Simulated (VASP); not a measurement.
Crystal: CrB.

```xyz
2
Lattice="0.0000 2.0797 2.0797 2.0797 0.0000 2.0797 2.0797 2.0797 0.0000" Properties=species:S:1:pos:R:3 pbc="T T T"
Cr    2.0797    2.0797    2.0797
B     0.0000    0.0000    0.0000
```

Base run:

```yaml
Program: VASP 6.6.1
Functional: PBE
Potentials_or_basis: VASP PAW PBE potentials, release 64 (Cr_pv, B)
Cutoff: 500 eV
k_mesh: 9 × 9 × 9
Occupations: fermi-dirac, width 0.05 eV
Spin: collinear spin, ferromagnetic start
Starting_moments: "[0.8, 0.0] μB"
Fixed_moment: 0.8 μB
```

Its results: pressure 3.3 GPa; site moments Cr +0.84; B -0.06 μB.

Task: The run is repeated on the same cell with these changes: fixed moment from 0.8 μB to 6 μB; moments at the start from [0.8, 0.0] to [6.0, 0.0]. What comes out?

Result: Pressure 139.1 GPa; site moments Cr +4.24; B +0.99 μB.

Caveats: the cell stands under pressure; the total moment is fixed, so each spin has its own Fermi level and the state may be an excited one; a cell with one magnetic atom can't hold antiferromagnetic order, which such compounds often take.

Run times: of two timed runs behind this (PBE single point; inputs of 2 atoms), the shorter needed 24 s of wall time and the longer 25 s, on one MPI rank of Intel Xeon (Emerald Rapids) or Intel Xeon 8481C. Launch command: `mpirun -np 1 vasp_std > vasp.out`. The hosts were shared with other jobs, which can slow a run.
